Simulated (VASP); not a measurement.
# Na4H in VASP: further runs, part 2 of 2

VASP 6.6.1. Earlier steps stand in the parts before.

### Step 4. Single point, PBE

File INCAR:

```
SYSTEM = Na4H
ALGO = Normal
DIPOL = 0.5 0.5 0.295
EDIFF = 1E-6
ENCUT = 520
GGA = PE
IDIPOL = 3
ISIF = 2
ISMEAR = 0
LASPH = .TRUE.
LCHARG = .FALSE.
LDIPOL = .TRUE.
LREAL = .FALSE.
LWAVE = .FALSE.
NBANDS = 40
NELM = 80
PREC = Accurate
SIGMA = 0.1
```

File KPOINTS:

```
k-points
0
G
  4 4 1
  0 0 0
```

File POSCAR:

```
Na4H
1.0
    7.2665057608      0.0000000000      0.0000000000
   -2.4221685869      6.8509273320      0.0000000000
    0.0000000000      0.0000000000     20.9665385532
Na H
8 2
Direct
    0.2500000000      0.2500000000      0.1907801800
    0.2500000000      0.7500000000      0.1907801800
    0.7500000000      0.2500000000      0.1907801800
    0.7500000000      0.7500000000      0.1907801800
    0.0000000000      0.0000000000      0.3322693699
    0.0000000000      0.5000000000      0.3322693699
    0.5000000000      0.0000000000      0.3322693699
    0.5000000000      0.5000000000      0.3322693699
   -0.0516066473      0.7500000000      0.4300442121
    0.0516066473      0.7500000000      0.4300442121
```

Potentials or basis: VASP PAW PBE potentials, release 64 (Na_pv, H).

Run with:

```sh
$ cat potpaw_PBE.64/Na_pv/POTCAR potpaw_PBE.64/H/POTCAR > POTCAR
$ mpirun -np 1 vasp_std > vasp.out
```

OUTCAR:

```text
SYSTEM = Na4H
   EDIFF = 1E-6
   ENCUT = 520
   GGA = PE
   ISIF = 2
   ISMEAR = 0
   LASPH = .TRUE.
   LREAL = .FALSE.
   NELM = 80
   PREC = Accurate

 ion  position               nearest neighbor table
   1  0.250  0.250  0.191-
   2  0.250  0.750  0.191-
   3  0.750  0.250  0.191-
   4  0.750  0.750  0.191-
   5  0.000  0.000  0.332-
   6  0.000  0.500  0.332-
   7  0.500  0.000  0.332-
   8  0.500  0.500  0.332-
   9  0.948  0.750  0.430-  10 0.75
  10  0.052  0.750  0.430-   9 0.75

  LATTYP: Found a base centered orthorhombic cell.
 ALAT       =     8.3906381142
 B/A-ratio  =     1.4142135624
 C/A-ratio  =     2.4988014342

  Lattice vectors:

 A1 = (   7.2665057608,   0.0000000000,   0.0000000000)
 A2 = (  -2.4221685869,   6.8509273320,   0.0000000000)
 A3 = (   0.0000000000,   0.0000000000,  20.9665385532)

Analysis of symmetry for initial positions (statically):
=====================================================================
 Subroutine PRICEL returns:
 Original cell was already a primitive cell.

 Routine SETGRP: Setting up the symmetry group for a
 base centered orthorhombic supercell.

 Subroutine GETGRP returns: Found  2 space group operations
 (whereof  1 operations were pure point group operations)
 out of a pool of  8 trial point group operations.

The static configuration has the point symmetry C_1 .
 The point group associated with its full space group is C_2 .

Analysis of symmetry for dynamics (positions and initial velocities):
=====================================================================
 Subroutine PRICEL returns:
[... 137 lines left out ...]
   LHFCALC =     F    Hartree Fock is set to
   AEXX    =    0.0000 exact exchange contribution
   IVDW    =     0    specifies the selected vdW correction
   LEPSILON=     F    determine dielectric tensor
   LRPA    =     F    only Hartree local field effects (RPA)
 non-spin polarized calculation
 Gauss-broadening in eV      SIGMA  =   0.10
  energy-cutoff  :      520.00
  volume of cell :     1043.76
 maximum number of plane-waves:     28122
   NGX = 27   NGY = 27   NGZ = 77

 dipolmoment           0.000000      0.000000      0.000138 electrons x Angstroem

 number of electron      57.9999951 magnetization

 dipolmoment           0.000000      0.000000     -0.070315 electrons x Angstroem

 Free energy of the ion-electron system (eV)
  ---------------------------------------------------
  ext. energy  EPLUGINS =         0.00000000
  ---------------------------------------------------
  free energy    TOTEN  =       -15.81355880 eV

  energy without entropy =      -15.78366840  energy(sigma->0) =      -15.79861360

 E-fermi :  -1.7521     XC(G=0):  -2.6349

 val. band max:       -1.7532018358   @ k =   0.0000   0.2500   0.0000
 cond. band min:      -1.7291432433   @ k =   0.0000   0.5000   0.0000
 fundamental gap:      0.0240585925
 Fermi energy:        -1.7520918002

 k-point     1 :       0.0000    0.0000    0.0000
  band No.  band energies     occupation
      1     -27.0983      2.00000
      2     -27.0889      2.00000
      3     -27.0826      2.00000
      4     -27.0716      2.00000
      5     -27.0681      2.00000
      6     -27.0638      2.00000
[... 419 lines left out ...]
     39       1.3202      0.00000
     40       1.3704      0.00000

------------------------ aborting loop because EDIFF is reached ----------------------------------------

 vacuum level on the upper side and lower side of the slab       (xc-potential included)        -0.129         0.116

  FORCE on cell =-STRESS in cart. coord.  units (eV):
  Direction    XX          YY          ZZ          XY          YZ          ZX
  --------------------------------------------------------------------------------------
  -------------------------------------------------------------------------------------
  Total       -0.3741352     -0.9814465      0.3455159     -0.2761841      0.0000000      0.0000000
  in kB       -0.5742981     -1.5065220      0.5303675     -0.4239431      0.0000000      0.0000000
  external PRESSURE =      -0.5168175 kB  Pullay stress =       0.0000000 kB

 VOLUME and BASIS-vectors are now :
 -----------------------------------------------------------------------------
  energy-cutoff  :      520.00
  volume of cell :     1043.76
      direct lattice vectors                 reciprocal lattice vectors
     7.266505761  0.000000000  0.000000000     0.137617726  0.048655214  0.000000000
    -2.422168587  6.850927332  0.000000000     0.000000000  0.145965641  0.000000000
     0.000000000  0.000000000 20.966538553     0.000000000  0.000000000  0.047695045

 POSITION                                       TOTAL-FORCE (eV/Angst)
 -----------------------------------------------------------------------------------
      1.21108      1.71273      4.00000         0.003540      0.005493      0.003974
      0.00000      5.13820      4.00000         0.012589     -0.000564      0.012030
      4.84434      1.71273      4.00000        -0.003540     -0.005493      0.003974
      3.63325      5.13820      4.00000        -0.012589      0.000564      0.012030
      0.00000      0.00000      6.96654        -0.039399      0.105790     -0.109049
     -1.21108      3.42546      6.96654         0.039399     -0.105790     -0.109049
      3.63325      0.00000      6.96654         0.057905      0.016891     -0.025987
      2.42217      3.42546      6.96654        -0.057905     -0.016891     -0.025987
      5.07488      5.13820      9.01654        -0.233236     -0.051707      0.119031
     -1.44163      5.13820      9.01654         0.233236      0.051707      0.119031
 -----------------------------------------------------------------------------------
    total drift:                               -0.000000     -0.000000     -0.006669

  FREE ENERGIE OF THE ION-ELECTRON SYSTEM (eV)
  ---------------------------------------------------
  free  energy   TOTEN  =       -15.8135588049 eV

  energy  without entropy=      -15.7836683964  energy(sigma->0) =      -15.79861360

 vacuum level on the upper side and lower side of the slab         0.899         1.103
```

OSZICAR:

```text
N       E                     dE             d eps       ncg     rms          rms(c)
DAV:   1     0.357812996321E+03    0.35781E+03   -0.26995E+04  1104   0.104E+03
DAV:   2     0.238130023081E+01   -0.35543E+03   -0.35212E+03   896   0.330E+02
DAV:   3    -0.162981674893E+02   -0.18679E+02   -0.18598E+02   936   0.852E+01
[... 14 lines left out ...]
DAV:  18    -0.158135308963E+02   -0.45021E-04   -0.31283E-06   664   0.602E-03    0.895E-04
DAV:  19    -0.158135426238E+02   -0.11727E-04   -0.44629E-07   664   0.436E-03    0.583E-04
DAV:  20    -0.158135560637E+02   -0.13440E-04   -0.62998E-07   656   0.159E-03    0.291E-04
DAV:  21    -0.158135580783E+02   -0.20146E-05   -0.78649E-08   656   0.118E-03    0.117E-04
DAV:  22    -0.158135588049E+02   -0.72662E-06   -0.53728E-08   656   0.592E-04
   1 F= -.15813559E+02 E0= -.15798614E+02  d E =-.298904E-01
```

stdout:

```text
POSCAR found type information on POSCAR NaH
 POSCAR found :  2 types and      10 ions
 scaLAPACK will be used
 LDA part: xc-table for (Slater+PW92), standard interpolation
 POSCAR, INCAR and KPOINTS ok, starting setup
 FFT: planning ... GRIDC
 FFT: planning ... GRID_SOFT
 FFT: planning ... GRID
 WAVECAR not read
 entering main loop
```

Run time: 7.3 min. Hardware: 1 thread of Intel Xeon 6975P-C (Granite Rapids), shared host; peak memory 1.1 GiB.

Results:

| Item | Value |
| --- | --- |
| Free energy | -15.8136 eV |
| Largest force | 0.267 eV/Å |
| Band gap on the k mesh | zero (bands 29 and 30 overlap by 0.72 eV) |

Forces on the atoms (eV/Å):
```
Na   0.004  0.005  0.004
Na   0.013 -0.001  0.012
Na  -0.004 -0.005  0.004
Na  -0.013  0.001  0.012
Na  -0.039  0.106 -0.109
Na   0.039 -0.106 -0.109
Na   0.058  0.017 -0.026
Na  -0.058 -0.017 -0.026
H   -0.233 -0.052  0.119
H    0.233  0.052  0.119
```

### Step 5. Overview

| cell | gap on the mesh (eV) | largest force (eV/Å) |
| --- | --- | --- |
| as given, atomic positions A | none | 1.22 |
| as given, atomic positions B | none | 0.65 |
| as given, atomic positions C | none | 0.27 |

Alike in all rows: task single point; level PBE; potentials or basis VASP PAW PBE potentials, release 64 (Na_pv, H); no spin polarisation; k mesh 4 × 4 × 1; cutoff (eV) 520; smearing gaussian 0.1 eV.

Total energies depend on the potentials used, so only differences within one code and one set of settings carry meaning.

The gap in the log of VASP goes by the Fermi energy; the results here count the filled bands.